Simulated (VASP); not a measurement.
# V (P6/mmm) in VASP: relaxation of cell and atoms with LDA

Aim: the relaxation of cell and atoms of V with LDA.

Program: VASP 6.6.1. These are calculated values, not measurements. Logs are shortened: lines on timing, memory, paths and dates and some standing lists are left out, and cuts for length are marked.

### 1 The cell of the first run

It takes space group P6/mmm (No. 191, hexagonal). Conventional cell: a = 4.275 Å, b = 4.275 Å, c = 2.621 Å, α = 90.00°, β = 90.00°, γ = 120.00°. Within 3.5 Å of V (site symmetry 6/mmm) lie 14 V at 2.62 to 2.79 Å. V (site symmetry -6m2) has 11 V at 2.47 to 2.79 Å within 3.3 Å.

This isn't the form of V at room conditions, which is bcc.

### 2 Relaxation of cell and atoms, LDA

INCAR

```
SYSTEM = V
ALGO     = Normal         ! electronic algorithm
EDIFF    = 1E-7           ! SCF threshold, eV
EDIFFG   = -0.01          ! ionic threshold
ENCUT    = 600            ! plane-wave cutoff, eV
IBRION   = 2              ! ionic algorithm
ISIF     = 3              ! what is computed and relaxed
ISMEAR   = -1             ! smearing method
LASPH    = .TRUE.         ! aspherical terms in the spheres
LCHARG   = .FALSE.        ! write CHGCAR
LREAL    = .FALSE.        ! projectors in reciprocal space
LWAVE    = .FALSE.        ! write WAVECAR
NELM     = 100            ! most SCF steps
NSW      = 80             ! ionic steps
PREC     = Accurate       ! precision mode
SIGMA    = 0.1            ! smearing width, eV
```

KPOINTS

```
k-points
0
G
  9 9 12
  0 0 0
```

POSCAR

```
V
1.0
    4.2751219178      0.0000000000      0.0000000000
   -2.1375609589      3.7023641851      0.0000000000
    0.0000000000      0.0000000000      2.6206497356
V
3
Direct
    0.0000000000      0.0000000000      0.0000000000
    0.3333333333      0.6666666667      0.5000000000
    0.6666666667      0.3333333333      0.5000000000
```

Potentials or basis: VASP PAW LDA potentials, release 64 (V_sv).

Launch:

```
$ cat potpaw_LDA.64/V_sv/POTCAR > POTCAR
$ mpirun -np 1 vasp_std > vasp.out
```

OUTCAR:

```text
SYSTEM = V
   EDIFF = 1E-7
   EDIFFG = -0.01
   ENCUT = 600
   IBRION = 2
   ISIF = 3
   ISMEAR = -1
   LASPH = .TRUE.
   LREAL = .FALSE.
   NELM = 100
   NSW = 80
   PREC = Accurate

 ion  position               nearest neighbor table
   1  0.000  0.000  0.000-   2 2.79   3 2.79   2 2.79   3 2.79   3 2.79   3 2.79   2 2.79   2 2.79
                             3 2.79   3 2.79   2 2.79   2 2.79
   2  0.333  0.667  0.500-   3 2.47   3 2.47   3 2.47   1 2.79   1 2.79   1 2.79   1 2.79   1 2.79
                             1 2.79
   3  0.667  0.333  0.500-   2 2.47   2 2.47   2 2.47   1 2.79   1 2.79   1 2.79   1 2.79   1 2.79
                             1 2.79

  LATTYP: Found a hexagonal cell.
 ALAT       =     4.2751219178
 C/A-ratio  =     0.6130000000

  Lattice vectors:

 A1 = (   4.2751219178,   0.0000000000,   0.0000000000)
 A2 = (  -2.1375609589,   3.7023641851,   0.0000000000)
 A3 = (   0.0000000000,   0.0000000000,   2.6206497356)

Analysis of symmetry for initial positions (statically):
=====================================================================
 Subroutine PRICEL returns:
 Original cell was already a primitive cell.

 Routine SETGRP: Setting up the symmetry group for a
 hexagonal supercell.

 Subroutine GETGRP returns: Found 24 space group operations
 (whereof 24 operations were pure point group operations)
 out of a pool of 24 trial point group operations.

The static configuration has the point symmetry D_6h.

Analysis of symmetry for dynamics (positions and initial velocities):
=====================================================================
 Subroutine PRICEL returns:
 Original cell was already a primitive cell.

 Routine SETGRP: Setting up the symmetry group for a
 hexagonal supercell.

 Subroutine GETGRP returns: Found 24 space group operations
 (whereof 24 operations were pure point group operations)
 out of a pool of 24 trial point group operations.

The dynamic configuration has the point symmetry D_6h.

 Subroutine INISYM returns: Found 24 space group operations
 (whereof 24 operations are pure point group operations),
 and found     1 'primitive' translations

----------------------------------------------------------------------------------------

                                     Primitive cell

  volume of cell :      41.4798

  direct lattice vectors                    reciprocal lattice vectors
     4.275121918  0.000000000  0.000000000     0.233911458  0.135048843  0.000000000
    -2.137560959  3.702364185  0.000000000     0.000000000  0.270097686  0.000000000
     0.000000000  0.000000000  2.620649736     0.000000000  0.000000000  0.381584760

  length of vectors
     4.275121918  4.275121918  2.620649736     0.270097686  0.270097686  0.381584760

  position of ions in fractional coordinates (direct lattice)
     0.000000000  0.000000000  0.000000000
     0.333333333  0.666666667  0.500000000
     0.666666667  0.333333333  0.500000000

  ion indices of the primitive-cell ions
   primitive index   ion index
                 1           1
                 2           2
                 3           3

----------------------------------------------------------------------------------------

 KPOINTS: k-points

Automatic generation of k-mesh.
 Grid dimensions read from file:
 generate k-points for:    9    9   12

 Generating k-lattice:

  Cartesian coordinates                     Fractional coordinates (reciprocal lattice)
     0.025990162  0.015005427  0.000000000     0.111111111  0.000000000  0.000000000
     0.000000000  0.030010854  0.000000000     0.000000000  0.111111111  0.000000000
     0.000000000  0.000000000  0.031798730     0.000000000  0.000000000  0.083333333

  Length of vectors
     0.030010854  0.030010854  0.031798730

  Shift w.r.t. Gamma in fractional coordinates (k-lattice)
     0.000000000  0.000000000  0.000000000

 Subroutine IBZKPT returns following result:
 ===========================================

 Found     84 irreducible k-points:

 Following reciprocal coordinates:
            Coordinates               Weight
  0.000000  0.000000  0.000000      1.000000
  0.111111  0.000000  0.000000      6.000000
  0.222222  0.000000  0.000000      6.000000
  0.333333  0.000000  0.000000      6.000000
  0.444444  0.000000  0.000000      6.000000
  0.111111  0.111111  0.000000      6.000000
[... 16 lines left out ...]
  0.333333  0.222222  0.083333     24.000000
  0.333333  0.333333  0.083333      4.000000
 [... further k-points ...]
   k-points           NKPTS =     84   k-points in BZ     NKDIM =     84   number of bands    NBANDS=     23
   number of dos      NEDOS =    301   number of ions     NIONS =      3
   total plane-waves  NPLWV =  31104
   dimension x,y,z NGX =    36 NGY =   36 NGZ =   24
   dimension x,y,z NGXF=    72 NGYF=   72 NGZF=   48
   ions per type =               3
   NGX,Y,Z   is equivalent  to a cutoff of  14.00, 14.00, 15.22 a.u.
   NGXF,Y,Z  is equivalent  to a cutoff of  28.00, 28.00, 30.45 a.u.
 SYSTEM =  V
   PREC   = accura    normal or accurate (medium, high low for compatibility)
   ISTART =      0    job   : 0-new  1-cont  2-samecut
   ICHARG =      2    charge: 1-file 2-atom 10-const
   ISPIN  =      1    spin polarized calculation?
   LNONCOLLINEAR =      F non collinear calculations
   LSORBIT =      F    spin-orbit coupling
   LASPH  =      T    aspherical Exc in radial PAW
   ENCUT  =  600.0 eV  44.10 Ry    6.64 a.u.   8.54  8.54  5.23*2*pi/ulx,y,z
   NELM   =    100;   NELMIN=  2; NELMDL= -5     # of ELM steps
   EDIFF  = 0.1E-06   stopping-criterion for ELM
   LREAL  =      F    real-space projection
   EDIFFG = -.1E-01   stopping-criterion for IOM
   NSW    =     80    number of steps for IOM
   IBRION =      2    ionic relax: 0-MD 1-quasi-New 2-CG
   NFREE  =      1    steps in history (QN), initial steepest desc. (CG)
   ISIF   =      3    stress and relaxation
   ISYM   =      2    0-nonsym 1-usesym 2-fastsym
   POTIM  = 0.5000    time-step for ionic-motion
   TEBEG  =    0.0;   TEEND  =   0.0 temperature during run
   PSTRESS=    0.0 pullay stress
   NELECT =      39.0000    total number of electrons
   NUPDOWN=      -1.0000    fix difference up-down
   EMIN   =  10.00;   EMAX   =-10.00  energy-range for DOS
   EFERMI =   0.00;   METHOD = LEGACY
   ISMEAR =    -1;   SIGMA  =   0.10  broadening in eV -4-tet -1-fermi 0-gaus
   EFERMI_NEDOS =   21; number of points for ismear=-14 and -15
   IALGO  =     38    algorithm
   IMIX   =      4    mixing-type and parameters
     AMIX     =   0.40;   BMIX     =  1.00
     AMIX_MAG =   1.60;   BMIX_MAG =  1.00
  volume/ion in A,a.u.               =      13.83        93.31
  Fermi-wavevector in a.u.,A,eV,Ry     =   1.603802  3.030747 34.996657  2.572182
  Thomas-Fermi vector in A             =   2.700408
   LORBIT       =      0    0 simple, 1 ext, 2 COOP (PROOUT), +10 PAW based schemes
   GGA     = CA    functional components
   LHFCALC =     F    Hartree Fock is set to
   AEXX    =    0.0000 exact exchange contribution
   IVDW    =     0    specifies the selected vdW correction
   LEPSILON=     F    determine dielectric tensor
   LRPA    =     F    only Hartree local field effects (RPA)
 conjugate gradient relaxation of ions
 non-spin polarized calculation
  energy-cutoff  :      600.00
  volume of cell :       41.48
 maximum number of plane-waves:      1414
 NGX is ok and might be reduce to    36

--------------------------------------- Ionic step        1  -------------------------------------------

 number of electron      39.0000015 magnetization

 Free energy of the ion-electron system (eV)
  ---------------------------------------------------
  ext. energy  EPLUGINS =         0.00000000
  ---------------------------------------------------
  free energy    TOTEN  =       -29.00236136 eV

  energy without entropy =      -28.83156308  energy(sigma->0) =      -28.91696222

 E-fermi :   9.5608     XC(G=0): -13.0715

 val. band max:        9.5562107898   @ k =   0.1111   0.1111   0.0833
 cond. band min:       9.5620194129   @ k =   0.2222   0.1111   0.1667
 fundamental gap:      0.0058086232
 Fermi energy:         9.5608404183

 k-point     1 :       0.0000    0.0000    0.0000
  band No.  band energies     occupation
      1     -53.8090      2.00000
      2     -53.6297      2.00000
      3     -53.5269      2.00000
      4     -28.2661      2.00000
      5     -28.2661      2.00000
      6     -28.0546      2.00000
[... 613 lines left out ...]
     22      10.3400      0.00083
     23      10.3400      0.00083

 [... further k-points ...]

------------------------ aborting loop because EDIFF is reached ----------------------------------------

  FORCE on cell =-STRESS in cart. coord.  units (eV):
  Direction    XX          YY          ZZ          XY          YZ          ZX
  --------------------------------------------------------------------------------------
  -------------------------------------------------------------------------------------
  Total       -1.1868356     -1.1868356     -7.4777594      0.0000000     -0.0000000      0.0000000
  in kB      -45.8421042    -45.8421042   -288.8320944      0.0000000     -0.0000000      0.0000000
  external PRESSURE =    -126.8387676 kB  Pullay stress =       0.0000000 kB
[... 281 lines left out ...]
  energy  without entropy=      -29.3722875082  energy(sigma->0) =      -29.43323732

--------------------------------------- Ionic step        9  -------------------------------------------

 number of electron      38.9999993 magnetization

 Free energy of the ion-electron system (eV)
  ---------------------------------------------------
  ext. energy  EPLUGINS =         0.00000000
  ---------------------------------------------------
  free energy    TOTEN  =       -29.49421899 eV

  energy without entropy =      -29.37238690  energy(sigma->0) =      -29.43330294

 E-fermi :  10.3509     XC(G=0): -13.5028

 val. band max:       10.3468409102   @ k =   0.2222   0.1111   0.1667
 cond. band min:      10.3532615482   @ k =   0.0000   0.0000   0.4167
 fundamental gap:      0.0064206380
 Fermi energy:        10.3508873523

 k-point     1 :       0.0000    0.0000    0.0000
  band No.  band energies     occupation
      1     -52.7807      2.00000
      2     -52.5927      2.00000
      3     -52.5253      2.00000
      4     -27.1951      2.00000
      5     -27.1951      2.00000
      6     -27.0730      2.00000
[... 613 lines left out ...]
     22      12.3305      0.00000
     23      12.3305      0.00000

 [... further k-points ...]

------------------------ aborting loop because EDIFF is reached ----------------------------------------

  FORCE on cell =-STRESS in cart. coord.  units (eV):
  Direction    XX          YY          ZZ          XY          YZ          ZX
  --------------------------------------------------------------------------------------
  -------------------------------------------------------------------------------------
  Total       -0.0057354     -0.0057354      0.0252653      0.0000000     -0.0000000      0.0000000
  in kB       -0.2399802     -0.2399802      1.0571476      0.0000000     -0.0000000      0.0000000
  external PRESSURE =       0.1923958 kB  Pullay stress =       0.0000000 kB
[... 18 lines left out ...]
  FREE ENERGIE OF THE ION-ELECTRON SYSTEM (eV)
  ---------------------------------------------------
  free  energy   TOTEN  =       -29.4942189870 eV

  energy  without entropy=      -29.3723869011  energy(sigma->0) =      -29.43330294

 reached required accuracy - stopping structural energy minimisation
```

Wall time 9.3 min (1 thread of Intel Xeon 8481C, shared host); peak memory 0.21 GiB.

Results:

```yaml
Free_energy: -29.4942 eV
Relaxed_volume: 12.76 Å³/atom
Relaxed_cell: a = 4.368 Å, b = 4.368 Å, c = 2.318 Å, α = 90.00°, β = 90.00°, γ = 120.00°
Space_group_after_relaxing_to_0.1_Å: P6/mmm (No. 191)
Energy_gained_by_relaxing: 164.0 meV/atom
Ionic_steps: 9
Pressure_after_relaxing: 0.0 GPa
Band_gap_on_the_k_mesh: zero (an odd number of electrons rules out a gap without spin polarisation)
```

Stress tensor (GPa, compression positive):
```
-0.02  0.00  0.00
 0.00 -0.02  0.00
 0.00  0.00  0.11
```

Step by step:
```csv
step,energy change (eV),largest force (eV/Å),pressure (GPa),volume (Å³)
1,0.0000,0.0000,-12.68,41.48
2,-0.2829,0.0000,20.52,35.11
3,-0.3753,0.0000,7.56,36.97
4,-0.4801,0.0000,2.47,37.90
5,-0.4857,0.0000,3.11,37.74
6,-0.4856,0.0000,-3.12,38.90
7,-0.4918,0.0000,-0.08,38.31
8,-0.4918,0.0000,-0.01,38.30
9,-0.4919,0.0000,0.02,38.29
```

Final structure:
```
CELL_PARAMETERS angstrom
4.36768 0.00000 0.00000
-2.18384 3.78252 0.00000
0.00000 0.00000 2.31776
ATOMIC_POSITIONS crystal
V 0.00000 0.00000 0.00000
V 0.33333 0.66667 0.50000
V 0.66667 0.33333 0.50000
```

Levels at points of the mesh, in eV from the Fermi level:
```csv
k point,band 16,band 17,band 18,band 19,band 20,band 21,band 22,band 23
"(0.00, 0.00, 0.00)",-1.43,-1.41,-1.40,-1.40,-0.98,0.50,0.50,2.59
"(0.00, 0.00, 0.50)",-2.55,-1.59,-0.74,-0.16,-0.16,0.99,0.99,2.65
```
